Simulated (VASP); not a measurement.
A run of VASP 6.6.1 is set up as follows.

INCAR

```
  PREC = Accurate
  ENCUT = 500
  EDIFF = 1E-6
  ISMEAR = 0
  SIGMA = 0.01
  LREAL = F
  LASPH = T
  NELM = 120
  ALGO = Normal
  ISIF = 2
  LWAVE = F
  LCHARG = F
  GGA = PE
  NBANDS = 24
  GGA_COMPAT = F
```

File KPOINTS:

```
regular mesh
0
Gamma
  6 6 2
```

File POSCAR:

```
KCl
1.0
    4.3400777506      0.0000000000      0.0000000000
   -2.1700388753      3.7586175864      0.0000000000
    0.0000000000      0.0000000000      7.6359720758
K Cl
2 2
Direct
    0.0000000000      0.0000000000      0.0000000000
    0.0000000000      0.0000000000      0.5000000000
    0.3333333333      0.6666666667      0.2500000000
    0.6666666667      0.3333333333      0.7500000000
```

Potentials or basis: VASP PAW PBE potentials, release 64 (K_sv, Cl).

Run with:

```bash
$ cat potpaw_PBE.64/K_sv/POTCAR potpaw_PBE.64/Cl/POTCAR > POTCAR
$ mpirun -np 1 vasp_std > vasp.out
```

**Question.** Predict the pressure.

**Answer.** 0.8 GPa.

**Question.** Predict the band gap on the k mesh.

**Answer.** 5.12 eV.

The PBE single point behind this (4 atoms in its input) took 28 s of wall time on one MPI rank of AMD EPYC 7R13 (Zen 3). The host was shared with other jobs.
